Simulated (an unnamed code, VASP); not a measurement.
**Al26CdN27: VASP beside the unnamed code**

```
Cd Al N
1.0
     0.00000    5.90700    5.90700
     5.90700    0.00000    5.90700
     5.90700    5.90700    0.00000
Cd Al N
1 26 27
Direct
  0.00000 0.00000 0.00000
  0.00000 0.00000 0.33468
  0.00000 0.00000 0.66532
  0.00000 0.33468 0.00000
  0.99965 0.33345 0.33345
  0.00000 0.33468 0.66532
  0.00000 0.66532 0.00000
  0.00000 0.66532 0.33468
  0.00035 0.66655 0.66655
  0.33468 0.00000 0.00000
  0.33345 0.99965 0.33345
  0.33468 0.00000 0.66532
  0.33345 0.33345 0.99965
  0.33345 0.33345 0.33345
  0.33560 0.33560 0.66440
  0.33468 0.66532 0.00000
  0.33560 0.66440 0.33560
  0.33560 0.66440 0.66440
  0.66532 0.00000 0.00000
  0.66532 0.00000 0.33468
  0.66655 0.00035 0.66655
  0.66532 0.33468 0.00000
  0.66440 0.33560 0.33560
  0.66440 0.33560 0.66440
  0.66655 0.66655 0.00035
  0.66440 0.66440 0.33560
  0.66655 0.66655 0.66655
  0.16667 0.16667 0.16667
  0.16667 0.16667 0.49998
  0.17797 0.17797 0.82203
  0.16667 0.49998 0.16667
  0.16684 0.50000 0.50000
  0.16684 0.50000 0.83316
  0.17797 0.82203 0.17797
  0.16684 0.83316 0.50000
  0.17797 0.82203 0.82203
  0.49998 0.16667 0.16667
  0.50000 0.16684 0.50000
  0.50000 0.16684 0.83316
  0.50000 0.50000 0.16684
  0.50000 0.50000 0.50000
  0.50000 0.50000 0.83316
  0.50000 0.83316 0.16684
  0.50000 0.83316 0.50000
  0.50002 0.83333 0.83333
  0.82203 0.17797 0.17797
  0.83316 0.16684 0.50000
  0.82203 0.17797 0.82203
  0.83316 0.50000 0.16684
  0.83316 0.50000 0.50000
  0.83333 0.50002 0.83333
  0.82203 0.82203 0.17797
  0.83333 0.83333 0.50002
  0.83333 0.83333 0.83333
```

Alike in both runs: functional PBE; k mesh 3 × 3 × 3; occupations fermi-dirac, width 0.01 eV; collinear spin.

The unnamed code relaxed the structure, and its values are those at the end. VASP's run is a single point on that final structure, the one shown.

|  | VASP | unnamed code |
| --- | --- | --- |
| version | VASP 6.6.1 | unnamed code |
| potentials or method | VASP PAW PBE potentials, release 64 (Cd, Al, N) | plane-wave PAW, scalar-relativistic |
| plane-wave cutoff (eV) | 520 | 420 |
| valence electrons in the cell | 225 | 233 |

```csv
,VASP,unnamed code,unnamed code less VASP
pressure (GPa),38.3,38.2,-0.03
rms of the force components (eV/Å),0.032,0.007,-0.0250
net moment per atom (μB),0.01,0.01,0.000
size of the moment on the site where the two differ most (μB),0.06,0.07,+0.004
```

Site moments also hang on the region over which each program counts them. Both programs put the cell under a high pressure, so it lies far from rest at this level. VASP's potentials hold 225 valence electrons a cell and the unnamed code's 233, so a difference there can come from the potentials and not from the codes. The unnamed code's warnings: stress scf threshold loose.

Cost of the runs:

|  | VASP | unnamed code |
| --- | --- | --- |
| wall time | not given | 201 s |
| run on | 4 cores (one MPI rank each) | 1 thread |
| processor | Intel Xeon Platinum 8488C (Sapphire Rapids) | Intel Xeon Platinum 8259CL (Skylake/Cascade Lake) |
| launch command | `mpirun -np 4 vasp_std > vasp.out` | `dft run input.yaml --threads 1 --pin off --max-ram 3072MiB --backend cpu --events-out ev --progress --plain --runs-dir out` |

Each run was timed once on a shared host, so it is rough. The unnamed code's time covers its whole relaxation, of 5 steps. The unnamed code was a development build. These times show the scale of the cost.
